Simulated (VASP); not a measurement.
Runs of VASP 6.6.1 on C. The structure is that of space group Im-3m (No. 229), or close to it. The cells are those of the table. 

```csv
task,level,potentials or basis,cell,cutoff (eV),smearing,gap on the mesh (eV),pressure (GPa)
single point,PBE,"VASP PAW PBE potentials, release 64 (C)","a = 2.051 Å, angles 109.5°, 1 atom",600,gaussian 0.05 eV,none,-0.2
electric field gradients,PBE,"VASP PAW PBE potentials, release 64 (C)","a = 2.078, b = 2.078, c = 2.024 Å, angles 109.5, 109.5, 110.5°, 1 atom",520,fermi-dirac 0.03 eV,none,1.0
electric field gradients,PBEsol,"VASP PAW PBE potentials, release 64 (C)","a = 2.051 Å, angles 109.5°, 1 atom",520,fermi-dirac 0.03 eV,none,(b)
single point,PBEsol,"VASP PAW PBE potentials, release 64 (C)","a = 2.051 Å, angles 109.5°, 1 atom",600,fermi-dirac 0.03 eV,none,-7.5
electric field gradients,PBE,"VASP PAW PBE potentials, release 64 (C)","a = 2.051 Å, angles 108.9, 108.9, 110.7°, 1 atom",520,fermi-dirac 0.03 eV,none,0.1
single point,LDA,"VASP PAW LDA potentials, release 64 (C)","a = 2.051 Å, angles 109.5°, 1 atom",520,fermi-dirac 0.03 eV,none,-11.0
relaxation of cell and atoms,PBE+D4,"VASP PAW PBE potentials, release 64 (C)","relaxed from a = 2.436 Å, angles 109.5°, 1 atom",600,fermi-dirac 0.03 eV,none,0.1
single point,r2SCAN,"VASP PAW PBE potentials, release 64 (C)","a = 2.051 Å, angles 109.5°, 1 atom",660,fermi-dirac 0.03 eV,none,(c)
single point,PBE,"VASP PAW PBE potentials, release 64 (C)","a = 2.051 Å, angles 109.5°, 1 atom",600,tetrahedron,none,2.0
single point,PBE,"VASP PAW PBE potentials, release 64 (C)","a = 2.051 Å, angles 109.5°, 1 atom",600,fermi-dirac 0.01 eV,none,(a)
single point,PBE,"VASP PAW PBE potentials, release 64 (C)","a = 2.051 Å, angles 109.5°, 1 atom",600,methfessel-paxton 0.15 eV,none,-0.1
electric field gradients,LDA,"VASP PAW LDA potentials, release 64 (C)","a = 2.051 Å, angles 109.5°, 1 atom",520,fermi-dirac 0.03 eV,none,-11.0
```

Alike in all rows: no spin polarisation; k mesh 16 × 16 × 16.

Q: Estimate the missing entries.

A: (a) -0.3; (b) -7.3; (c) 3.1.

Caveats: the PAW data sets were made with another functional, which shifts forces and pressure a little (some runs); pairwise dispersion overbinds metals, which lowers pressure and volume (some runs); tetrahedron occupations give inexact forces and stress in metals (some runs).

A gap of «none» marks levels without a gap at the run's occupations.

Time and hardware: 12 timed runs behind this needed 3.4 to 64 s of wall time each (median 5.9 s), on one MPI rank of various AMD EPYC and Intel Xeon processors. Among them: LDA single point, 3.4 s; PBE single point (4 runs), 4.7 to 6.8 s each; PBEsol single point, 7.3 s; PBE+D4 cell relaxation, 46 s; r2SCAN single point, 64 s. Launch command: `mpirun -np 1 vasp_std > vasp.out`. Each time covers all that its run computed. The hosts were shared with other jobs, which can slow a run.
